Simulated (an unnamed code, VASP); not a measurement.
**K2AlRu4: VASP beside the unnamed code**

```
K Al Ru
1.0
     4.46787    0.00000    0.00000
    -2.23394    3.86929    0.00000
     0.00000    0.00000    8.46590
K Al Ru
2 1 4
Direct
  0.33333 0.66667 0.50000
  0.66667 0.33333 0.50000
  0.00000 0.00000 0.00000
  0.33333 0.66667 0.13957
  0.66667 0.33333 0.13957
  0.66667 0.33333 0.86043
  0.33333 0.66667 0.86043
```

Alike in both runs: functional PBE; k mesh 12 × 12 × 4; occupations gaussian, width 0.1 eV; no spin polarisation.

The unnamed code relaxed the structure, and its values are those at the end. VASP's run is a single point on that final structure, the one shown.

```csv
,VASP,unnamed code
version,VASP 6.6.1,unnamed code
potentials or method,"VASP PAW PBE potentials, release 64 (K_sv, Al, Ru_pv)","scalar-relativistic, plane waves, PAW"
plane-wave cutoff (eV),520,420
valence electrons in the cell,77,85
```

|  | VASP | unnamed code | unnamed code less VASP |
| --- | --- | --- | --- |
| gap on the k mesh at the Fermi level (eV) | none | none | - |
| pressure (GPa) | 0.2 | 0.0 | -0.23 |
| rms of the force components (eV/Å) | 0.013 | 0.000 | -0.0124 |

A gap of «none» marks a metal or a gap that the smearing closes. VASP's potentials hold 77 valence electrons a cell and the unnamed code's 85, so a difference there can come from the potentials and not from the codes.

Run times:

|  | VASP | unnamed code |
| --- | --- | --- |
| wall time | not given | 157 s |
| run on | 1 core | 1 thread |
| processor | AMD EPYC 9R45 (Zen 5) | Arm Neoverse V1 |
| launch command | `mpirun -np 1 vasp_std > vasp.out` | `dft run input.yaml --threads 1 --pin off --max-ram 2560MiB --backend cpu --events-out ev --progress --plain --runs-dir out` |

Each run was timed once on a host shared with other jobs, which can slow it. The unnamed code's time covers its whole relaxation, of 5 steps. The unnamed code was a development build.
